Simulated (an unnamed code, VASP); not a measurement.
# Two plane-wave programs on InSe

POSCAR

```
InSe
1.0
    0.0000000000      2.7931679474      2.7931679474
    2.7931679474      0.0000000000      2.7931679474
    2.7931679474      2.7931679474      0.0000000000
In Se
1 1
Direct
    0.0000000000      0.0000000000      0.0000000000
    0.5000000000      0.5000000000      0.5000000000
```

File INCAR.step1:

```
PREC = Accurate
ENCUT = 520
ISMEAR = 0
SIGMA = 0.05
LREAL = F
LASPH = T
NELM = 80
NBANDS = 16
GGA = PE
ALGO = Normal
EDIFF = 1E-4
LWAVE = T
LCHARG = F
```

File INCAR.step2:

```
PREC = Accurate
ENCUT = 520
EDIFF = 1E-6
ISMEAR = 0
SIGMA = 0.05
LREAL = F
LASPH = T
NELM = 80
ALGO = Normal
ISIF = 2
LWAVE = F
LCHARG = F
METAGGA = R2SCAN
LMIXTAU = T
IVDW = 12
VDW_S6 = 1.0
VDW_S8 = 0.78981345
VDW_A1 = 0.49484001
VDW_A2 = 5.73083694
NBANDS = 16
ISTART = 1
```

The input KPOINTS:

```
regular mesh
0
Gamma
  14 14 14
```

Input for the unnamed code:

```yaml
crystal:
  lattice:
    - [0.0, 2.7931679474, 2.7931679474]
    - [2.7931679474, 0.0, 2.7931679474]
    - [2.7931679474, 2.7931679474, 0.0]
  atoms:
    - { symbol: In, position: [0.0, 0.0, 0.0] }
    - { symbol: Se, position: [0.5, 0.5, 0.5] }
basis:
  ecutwfc: 500
  ecutrho_ratio: 4
kpoints:
  mp_grid: { grid: [14, 14, 14] }
hamiltonian:
  xc: r2scan
  dispersion: d3bj
scf:
  occupations: { method: gaussian, width: 0.05 }
output:
  forces: true
  stress: true
  eigenvalues: true
```

Alike in both runs: task single point; functional r2SCAN; dispersion D3(BJ); k mesh 14 × 14 × 14; occupations gaussian, width 0.05 eV; no spin polarisation.

```csv
,VASP,unnamed code
version,VASP 6.6.1,unnamed code
potentials or method,"VASP PAW PBE potentials, release 64 (In_d, Se)","scalar-relativistic, plane waves, PAW"
plane-wave cutoff (eV),520,500
valence electrons in the cell,19,29
```

The unnamed code gave:

- gap on the k mesh at the Fermi level (eV): none
- pressure (GPa): 10.2

Task: What did VASP give for the same quantities?

Result: gap on the k mesh at the Fermi level (eV): none; pressure (GPa): 10.4.

VASP's potentials were made for PBE, not for r2SCAN. A gap of «none» marks a metal or a gap that the smearing closes. VASP's potentials hold 19 valence electrons a cell and the unnamed code's 29, so a difference there can come from the potentials and not from the codes. The unnamed code's warnings: dispersion damping borrowed.

Cost of the runs:

- unnamed code: 17 s of wall time on 1 thread of an Intel Xeon Platinum 8175M (Skylake/Cascade Lake), started by `dft run input.yaml --threads 1 --pin off --max-ram 2560MiB --backend cpu --events-out ev --progress --plain --runs-dir out`.

Each time is that of a single run on a shared host, so it is rough. A run may also have computed things that aren't shown. The unnamed code was a development build.
